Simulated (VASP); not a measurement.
Crystal: Pd.

```
Pd
1.0
     0.00000    1.94650    1.94650
     1.94650    0.00000    1.94650
     1.94650    1.94650    0.00000
Pd
1
Direct
  0.00000 0.00000 0.00000
```

Base run:

```yaml
Program: VASP 6.6.1
Functional: PBE
Potentials_or_basis: VASP PAW PBE potentials, release 64 (Pd)
Cutoff: 500 eV
k_mesh: 14 × 14 × 14
Occupations: gaussian, width 0.1 eV
Spin: no spin polarisation
```

Its results: band gap on the k mesh zero (bands 5 and 6 overlap by 1.59 eV); pressure 7.1 GPa.

Task: The run is repeated on the same cell with these changes: k mesh from 14 × 14 × 14 to 12 × 12 × 12. What comes out?

Result: Band gap on the k mesh zero (bands 5 and 6 overlap by 1.58 eV); pressure 6.6 GPa.

Caveats: the cell stands under pressure.

Time and hardware: of two timed runs behind this (PBE single point), the shorter needed 7.7 s of wall time and the longer 14 s, on one MPI rank of Intel Xeon 8481C. The hosts were shared with other jobs.
